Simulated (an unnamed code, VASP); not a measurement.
## Two plane-wave programs on TiO2

```
Ti O
1.0
    -1.89832    1.89832    4.10610
     1.89832   -1.89832    4.10610
     1.89832    1.89832   -4.10610
Ti O
2 4
Direct
  0.00000 0.00000 0.00000
  0.75000 0.25000 0.50000
  0.20611 0.20611 0.00000
  0.95611 0.45611 0.50000
  0.54389 0.04389 0.50000
  0.79389 0.79389 0.00000
```

Change from the starting cell: strain -0.1500 x Voigt [0, 0, 1, 0, 0, 0], atoms carried along.

Alike in both runs: task single point; functional r2SCAN; k mesh 8 × 8 × 8; occupations gaussian, width 0.05 eV; no spin polarisation; Hubbard terms Ti d U = 4.0 eV.

|  | VASP | unnamed code |
| --- | --- | --- |
| version | VASP 6.6.1 | unnamed code |
| potentials or method | VASP PAW PBE potentials, release 64 (Ti_sv, O) | scalar-relativistic, plane waves, PAW |
| plane-wave cutoff (eV) | 520 | 500 |
| valence electrons in the cell | 48 | 48 |

|  | VASP | unnamed code | unnamed code less VASP |
| --- | --- | --- | --- |
| gap on the k mesh at the Fermi level (eV) | 3.51 | 3.51 | +0.002 |
| least direct gap on the mesh (eV) | 3.57 | 3.58 | +0.007 |
| pressure (GPa) | 76.6 | 68.8 | -7.73 |
| traceless stress, the component that is largest in VASP (GPa) | 84.52 | 80.64 | -3.874 |
| rms of the force components (eV/Å) | 3.682 | 3.442 | -0.2398 |

VASP's potentials were made for PBE, not for r2SCAN. The programs project onto different local orbitals, so the same U acts differently, and such runs can settle in different states. Atom by atom the forces differ by 0.240 eV/Å (rms over components). The pressures are high and differ by over a tenth, so treat them with care.

Noted on VASP's run: the cell as given lies far from equilibrium.

How long it took:

- unnamed code: 22 s of wall time on 1 thread of an Intel Xeon Platinum 8488C (Sapphire Rapids), started by `dft run input.yaml --threads 1 --pin off --max-ram 2560MiB --backend cpu --events-out ev --progress --plain --runs-dir out`.

Each time is that of a single run on a shared host, so it is rough. A run may also have computed things that aren't shown. The unnamed code was a development build. These times show the scale of the cost.
